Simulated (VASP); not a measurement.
# TmTaSe4 (F-43m) in VASP: notebook

Runs on TmTaSe4. Level: PBE. Tasks: relaxation of cell and atoms, single point.

Everything below comes from runs of VASP 6.6.1. Logs are shortened: lines on timing, memory, paths and dates and some standing lists are left out, and cuts for length are marked.

### Step 1. The cell of the first run

It takes space group F-43m (No. 216, cubic). The conventional cell has a = 8.369 Å, b = 8.369 Å, c = 8.369 Å, α = 90.00°, β = 90.00°, γ = 90.00°. Within 4.6 Å of Tm (site symmetry -43m) lie 12 Se at 3.50 Å and 4 Ta at 3.62 Å. Ta (site symmetry -43m) has 4 Se at 1.95 Å within 2.6 Å. Se (site symmetry 3m) has 1 Ta at 1.95 Å within 2.6 Å.

The cell was built from a structure type or drawn by symmetry, and may not be a known phase.

### Step 2. Relaxation of cell and atoms, PBE

Input file INCAR:

```
SYSTEM = TmTaSe4
  ALGO = Normal
  EDIFF = 1E-7
  EDIFFG = -0.04
  ENCUT = 500
  GGA = PE
  GGA_COMPAT = .FALSE.
  IBRION = 2
  ISIF = 3
  ISMEAR = 0
  LASPH = .TRUE.
  LCHARG = .FALSE.
  LMAXMIX = 6
  LREAL = .FALSE.
  LWAVE = .FALSE.
  NELM = 200
  NELMIN = 4
  NSW = 90
  PREC = Accurate
  SIGMA = 0.1
```

Input file KPOINTS:

```
k-points
0
G
  4 4 4
  0 0 0
```

Input file POSCAR:

```
TmTaSe4
1.0
    0.0000000000      4.1845119000      4.1845119000
    4.1845119000      0.0000000000      4.1845119000
    4.1845119000      4.1845119000      0.0000000000
Tm Ta Se
1 1 4
Direct
    0.5000000000      0.5000000000      0.5000000000
    0.2500000000      0.2500000000      0.2500000000
    0.1156230800      0.1156230800      0.1156230800
    0.1156230800      0.1156230800      0.6531307500
    0.1156230800      0.6531307500      0.1156230800
    0.6531307500      0.1156230800      0.1156230800
```

Potentials or basis: VASP PAW PBE potentials, release 64 (Tm_3, Ta_pv, Se), 4f in core.

On the command line:

```
> cat potpaw_PBE.64/Tm_3/POTCAR potpaw_PBE.64/Ta_pv/POTCAR potpaw_PBE.64/Se/POTCAR > POTCAR
> mpirun -np 1 vasp_std > vasp.out
```

OUTCAR:

```text
SYSTEM = TmTaSe4
   EDIFF = 1E-7
   EDIFFG = -0.04
   ENCUT = 500
   GGA = PE
   IBRION = 2
   ISIF = 3
   ISMEAR = 0
   LASPH = .TRUE.
   LREAL = .FALSE.
   NELM = 200
   NELMIN = 4
   NSW = 90
   PREC = Accurate

 ion  position               nearest neighbor table
   1  0.500  0.500  0.500-   2 3.62   2 3.62   2 3.62   2 3.62
   2  0.250  0.250  0.250-   4 1.95   5 1.95   6 1.95   3 1.95   1 3.62   1 3.62   1 3.62   1 3.62

   3  0.116  0.116  0.116-   2 1.95   4 2.74   5 2.74   6 2.74
   4  0.116  0.116  0.653-   2 1.95   3 2.74   5 2.74   6 2.74
   5  0.116  0.653  0.116-   2 1.95   3 2.74   4 2.74   6 2.74
   6  0.653  0.116  0.116-   2 1.95   3 2.74   4 2.74   5 2.74

  LATTYP: Found a face centered cubic cell.
 ALAT       =     8.3690238000

  Lattice vectors:

 A1 = (   0.0000000000,   4.1845119000,   4.1845119000)
 A2 = (   4.1845119000,   0.0000000000,   4.1845119000)
 A3 = (   4.1845119000,   4.1845119000,   0.0000000000)

Analysis of symmetry for initial positions (statically):
=====================================================================
 Subroutine PRICEL returns:
 Original cell was already a primitive cell.

 Routine SETGRP: Setting up the symmetry group for a
 face centered cubic supercell.

 Subroutine GETGRP returns: Found 24 space group operations
 (whereof 24 operations were pure point group operations)
 out of a pool of 48 trial point group operations.

The static configuration has the point symmetry T_d .

Analysis of symmetry for dynamics (positions and initial velocities):
=====================================================================
 Subroutine PRICEL returns:
 Original cell was already a primitive cell.

 Routine SETGRP: Setting up the symmetry group for a
 face centered cubic supercell.

 Subroutine GETGRP returns: Found 24 space group operations
 (whereof 24 operations were pure point group operations)
 out of a pool of 48 trial point group operations.

The dynamic configuration has the point symmetry T_d .

 Subroutine INISYM returns: Found 24 space group operations
 (whereof 24 operations are pure point group operations),
 and found     1 'primitive' translations

----------------------------------------------------------------------------------------

                                     Primitive cell

  volume of cell :     146.5428

  direct lattice vectors                    reciprocal lattice vectors
     0.000000000  4.184511900  4.184511900    -0.119488249  0.119488249  0.119488249
     4.184511900  0.000000000  4.184511900     0.119488249 -0.119488249  0.119488249
     4.184511900  4.184511900  0.000000000     0.119488249  0.119488249 -0.119488249

  length of vectors
     5.917793481  5.917793481  5.917793481     0.206959718  0.206959718  0.206959718

  position of ions in fractional coordinates (direct lattice)
     0.500000000  0.500000000  0.500000000
     0.250000000  0.250000000  0.250000000
     0.115623080  0.115623080  0.115623080
     0.115623080  0.115623080  0.653130750
     0.115623080  0.653130750  0.115623080
     0.653130750  0.115623080  0.115623080

  ion indices of the primitive-cell ions
   primitive index   ion index
                 1           1
                 2           2
                 3           3
                 4           4
                 5           5
                 6           6

----------------------------------------------------------------------------------------

 KPOINTS: k-points

Automatic generation of k-mesh.
 Grid dimensions read from file:
 generate k-points for:    4    4    4

 Generating k-lattice:

  Cartesian coordinates                     Fractional coordinates (reciprocal lattice)
    -0.029872062  0.029872062  0.029872062     0.250000000  0.000000000  0.000000000
     0.029872062 -0.029872062  0.029872062     0.000000000  0.250000000  0.000000000
     0.029872062  0.029872062 -0.029872062     0.000000000  0.000000000  0.250000000

  Length of vectors
     0.051739930  0.051739930  0.051739930

  Shift w.r.t. Gamma in fractional coordinates (k-lattice)
     0.000000000  0.000000000  0.000000000

 Subroutine IBZKPT returns following result:
 ===========================================

 Found      8 irreducible k-points:

 Following reciprocal coordinates:
            Coordinates               Weight
  0.000000  0.000000  0.000000      1.000000
  0.250000  0.000000  0.000000      8.000000
  0.500000  0.000000  0.000000      4.000000
  0.250000  0.250000  0.000000      6.000000
  0.500000  0.250000  0.000000     24.000000
 -0.250000  0.250000  0.000000     12.000000
  0.500000  0.500000  0.000000      3.000000
 -0.250000  0.500000  0.250000      6.000000
   k-points           NKPTS =      8   k-points in BZ     NKDIM =      8   number of bands    NBANDS=     26
   number of dos      NEDOS =    301   number of ions     NIONS =      6
   total plane-waves  NPLWV = 110592
   dimension x,y,z NGX =    48 NGY =   48 NGZ =   48
   dimension x,y,z NGXF=    96 NGYF=   96 NGZF=   96
   ions per type =               1   1   4
   NGX,Y,Z   is equivalent  to a cutoff of  13.48, 13.48, 13.48 a.u.
   NGXF,Y,Z  is equivalent  to a cutoff of  26.97, 26.97, 26.97 a.u.
 SYSTEM =  TmTaSe4
   PREC   = accura    normal or accurate (medium, high low for compatibility)
   ISTART =      0    job   : 0-new  1-cont  2-samecut
   ICHARG =      2    charge: 1-file 2-atom 10-const
   ISPIN  =      1    spin polarized calculation?
   LNONCOLLINEAR =      F non collinear calculations
   LSORBIT =      F    spin-orbit coupling
   LASPH  =      T    aspherical Exc in radial PAW
   ENCUT  =  500.0 eV  36.75 Ry    6.06 a.u.  10.79 10.79 10.79*2*pi/ulx,y,z
   NELM   =    200;   NELMIN=  4; NELMDL= -5     # of ELM steps
   EDIFF  = 0.1E-06   stopping-criterion for ELM
   LREAL  =      F    real-space projection
   EDIFFG = -.4E-01   stopping-criterion for IOM
   NSW    =     90    number of steps for IOM
   IBRION =      2    ionic relax: 0-MD 1-quasi-New 2-CG
   NFREE  =      1    steps in history (QN), initial steepest desc. (CG)
   ISIF   =      3    stress and relaxation
   ISYM   =      2    0-nonsym 1-usesym 2-fastsym
   POTIM  = 0.5000    time-step for ionic-motion
   TEBEG  =    0.0;   TEEND  =   0.0 temperature during run
   PSTRESS=    0.0 pullay stress
   NELECT =      44.0000    total number of electrons
   NUPDOWN=      -1.0000    fix difference up-down
   EMIN   =  10.00;   EMAX   =-10.00  energy-range for DOS
   EFERMI =   0.00;   METHOD = LEGACY
   ISMEAR =     0;   SIGMA  =   0.10  broadening in eV -4-tet -1-fermi 0-gaus
   EFERMI_NEDOS =   21; number of points for ismear=-14 and -15
   IALGO  =     38    algorithm
   IMIX   =      4    mixing-type and parameters
     AMIX     =   0.40;   BMIX     =  1.00
     AMIX_MAG =   1.60;   BMIX_MAG =  1.00
  volume/ion in A,a.u.               =      24.42       164.82
  Fermi-wavevector in a.u.,A,eV,Ry     =   1.096236  2.071587 16.350589  1.201734
  Thomas-Fermi vector in A             =   2.232575
   LORBIT       =      0    0 simple, 1 ext, 2 COOP (PROOUT), +10 PAW based schemes
   GGA     = PE    functional components
   LHFCALC =     F    Hartree Fock is set to
   AEXX    =    0.0000 exact exchange contribution
   IVDW    =     0    specifies the selected vdW correction
   LEPSILON=     F    determine dielectric tensor
   LRPA    =     F    only Hartree local field effects (RPA)
 conjugate gradient relaxation of ions
 non-spin polarized calculation
 Gauss-broadening in eV      SIGMA  =   0.10
  energy-cutoff  :      500.00
  volume of cell :      146.54
 maximum number of plane-waves:      3750
 NGX is ok and might be reduce to    48
   NGX = 21   NGY = 21   NGZ = 21

--------------------------------------- Ionic step        1  -------------------------------------------

 number of electron      44.0000001 magnetization

 Free energy of the ion-electron system (eV)
  ---------------------------------------------------
  ext. energy  EPLUGINS =         0.00000000
  ---------------------------------------------------
  free energy    TOTEN  =       -15.93279166 eV

  energy without entropy =      -15.91032250  energy(sigma->0) =      -15.92155708

------------------------ aborting loop because EDIFF is reached ----------------------------------------

  FORCE on cell =-STRESS in cart. coord.  units (eV):
  Direction    XX          YY          ZZ          XY          YZ          ZX
  --------------------------------------------------------------------------------------
  -------------------------------------------------------------------------------------
  Total       57.8355583     57.8355583     57.8355583      0.0000000      0.0000000     -0.0000000
  in kB      632.3260846    632.3260846    632.3260846      0.0000000      0.0000000     -0.0000000
  external PRESSURE =     632.3260846 kB  Pullay stress =       0.0000000 kB
[... 65 lines left out ...]
  energy  without entropy=       -3.1748131766  energy(sigma->0) =       -3.22358740

--------------------------------------- Ionic step        3  -------------------------------------------

 number of electron      43.9999981 magnetization

 E-fermi :  -0.1974     XC(G=0):  -5.8874

 val. band max:       -0.2088571655   @ k =   0.2500   0.0000   0.0000
 cond. band min:      -0.1860557273   @ k =   0.2500   0.0000   0.0000
 fundamental gap:      0.0228014383
 Fermi energy:        -0.1973683717

 k-point     1 :       0.0000    0.0000    0.0000
  band No.  band energies     occupation
      1     -35.8748      2.00000
      2     -35.8748      2.00000
      3     -35.8748      2.00000
      4     -28.6812      2.00000
      5     -28.6812      2.00000
      6     -28.6812      2.00000
[... 254 lines left out ...]
  FREE ENERGIE OF THE ION-ELECTRON SYSTEM (eV)
  ---------------------------------------------------
  free  energy   TOTEN  =       -10.1104465250 eV

  energy  without entropy=      -10.0461846834  energy(sigma->0) =      -10.07831560

[... ionic steps 4 to 15 ...]

--------------------------------------- Ionic step       16  -------------------------------------------

 number of electron      43.9999999 magnetization

------------------------ aborting loop because EDIFF is reached ----------------------------------------

  FORCE on cell =-STRESS in cart. coord.  units (eV):
  Direction    XX          YY          ZZ          XY          YZ          ZX
  --------------------------------------------------------------------------------------
  -------------------------------------------------------------------------------------
  Total        0.1740587      0.1740587      0.1740587     -0.0000000      0.0000000     -0.0000000
  in kB        1.1636709      1.1636709      1.1636709     -0.0000000      0.0000000     -0.0000000
  external PRESSURE =       1.1636709 kB  Pullay stress =       0.0000000 kB
[... 65 lines left out ...]
  energy  without entropy=      -29.8610442982  energy(sigma->0) =      -29.86176377

--------------------------------------- Ionic step       18  -------------------------------------------

 number of electron      43.9999998 magnetization

 Free energy of the ion-electron system (eV)
  ---------------------------------------------------
  ext. energy  EPLUGINS =         0.00000000
  ---------------------------------------------------
  free energy    TOTEN  =       -29.86280393 eV

  energy without entropy =      -29.86132907  energy(sigma->0) =      -29.86206650

 E-fermi :   0.7475     XC(G=0):  -7.4307

 val. band max:        0.5972788555   @ k =   0.2500   0.2500   0.0000
 cond. band min:       0.9098321625   @ k =   0.0000   0.0000   0.0000
 fundamental gap:      0.3125533070
 Fermi energy:         0.7474843988

 k-point     1 :       0.0000    0.0000    0.0000
  band No.  band energies     occupation
      1     -33.5371      2.00000
      2     -33.5371      2.00000
      3     -33.5371      2.00000
      4     -28.0715      2.00000
      5     -28.0715      2.00000
      6     -28.0715      2.00000
[... 254 lines left out ...]
  FREE ENERGIE OF THE ION-ELECTRON SYSTEM (eV)
  ---------------------------------------------------
  free  energy   TOTEN  =       -29.8628039299 eV

  energy  without entropy=      -29.8613290693  energy(sigma->0) =      -29.86206650

 reached required accuracy - stopping structural energy minimisation
```

It took 9.2 min on 1 thread of Intel Xeon 6975P-C (Granite Rapids), shared host; peak memory 0.37 GiB.

What came out:

| Property | Result |
| --- | --- |
| Free energy | -29.8628 eV |
| Relaxed volume | 40.00 Å³/atom |
| Relaxed cell | a = 6.976 Å, b = 6.976 Å, c = 6.976 Å, α = 60.00°, β = 60.00°, γ = 60.00° |
| Space group after relaxing (to 0.1 Å) | F-43m (No. 216) |
| Pressure after relaxing | 0.0 GPa |
| Band gap on the k mesh | zero (bands 22 and 23 overlap by 0.33 eV) |

Final structure:
```yaml
crystal:
  lattice:
    - [0.00000, 4.93256, 4.93256]
    - [4.93256, 0.00000, 4.93256]
    - [4.93256, 4.93256, 0.00000]
  atoms:
    - { symbol: Tm, position: [0.50000, 0.50000, 0.50000] }
    - { symbol: Ta, position: [0.25000, 0.25000, 0.25000] }
    - { symbol: Se, position: [0.11154, 0.11154, 0.11154] }
    - { symbol: Se, position: [0.11154, 0.11154, 0.66539] }
    - { symbol: Se, position: [0.11154, 0.66539, 0.11154] }
    - { symbol: Se, position: [0.66539, 0.11154, 0.11154] }
```

Caveat: the electronic state changed during the relaxation; the volume moved by over 15 % at a fixed basis, so the end points are rough; spin-orbit coupling is left out, which moves the levels of the heavy elements; the 4f electrons are frozen in the core, so they carry no moment and show no levels; the run has no spin polarisation.

### Step 3. Single point, PBE, collinear spin

Input file INCAR:

```
PREC = Accurate
ENCUT = 500
EDIFF = 1E-6
ISMEAR = 0
SIGMA = 0.1
LREAL = False
LASPH = True
NELM = 200
ALGO = Normal
ISIF = 2
LWAVE = False
LCHARG = False
ISPIN = 2
MAGMOM = 0 1 0 0 0 0
LORBIT = 11
LMAXMIX = 6
GGA = PE
NBANDS = 35
GGA_COMPAT = False
```

Input file KPOINTS:

```
Automatic mesh
0
Gamma
  4 4 4
```

POSCAR is that of step 2.

Potentials or basis: VASP PAW PBE potentials, release 64 (Tm_3, Ta_pv, Se), 4f in core.

On the command line:

```
> cat potpaw_PBE.64/Tm_3/POTCAR potpaw_PBE.64/Ta_pv/POTCAR potpaw_PBE.64/Se/POTCAR > POTCAR
> mpirun -np 1 vasp_std > vasp.out
```

It took 1.8 min on 1 thread of Intel Xeon 6975P-C (Granite Rapids), shared host; peak memory 0.42 GiB.

The run converged. Its results:

| Item | Value |
| --- | --- |
| Free energy | -15.9328 eV |
| Pressure | 63.2 GPa |
| Largest force | 16.774 eV/Å |
| Band gap on the k mesh | zero (filled and empty bands overlap) |
| Net moment | 0.00 μB per cell |
| Valence electrons inside the program's atomic spheres | Tm 7.33; Ta 10.96; Se 4.22 |

Forces on the atoms (eV/Å):
```
Tm   0.000  0.000  0.000
Ta   0.000  0.000  0.000
Se  -9.684 -9.684 -9.684
Se   9.684  9.684 -9.684
Se   9.684 -9.684  9.684
Se  -9.684  9.684  9.684
```

Levels at points of the mesh, in eV from the Fermi level:
Spin up:
```
           k point  band 19  band 20  band 21  band 22  band 23  band 24  band 25  band 26
(0.00, 0.00, 0.00)    -2.72    -0.93    -0.01    -0.01    -0.01     0.81     0.81     1.30
(0.50, 0.00, 0.00)    -1.90    -1.26    -1.26    -0.06     0.04     1.12     1.12     1.31
(0.50, 0.50, 0.00)    -2.31    -2.31    -0.20    -0.20     0.51     1.00     1.09     1.09
```
Spin down:
```tsv
k point	band 20	band 21	band 22	band 23	band 24	band 25
(0.00, 0.00, 0.00)	-0.93	-0.01	-0.01	-0.01	0.81	0.81
(0.50, 0.00, 0.00)	-1.26	-1.26	-0.06	0.04	1.12	1.12
(0.50, 0.50, 0.00)	-2.31	-0.20	-0.20	0.51	1.00	1.09
```

Caveat: the magnetic or orbital state may not be the lowest; the cell stands under pressure; spin-orbit coupling is left out, which moves the levels of the heavy elements; the 4f electrons are frozen in the core, so they carry no moment and show no levels; forces of over 1 eV/Å act on the atoms, so gaps and moduli don't describe the material at rest.
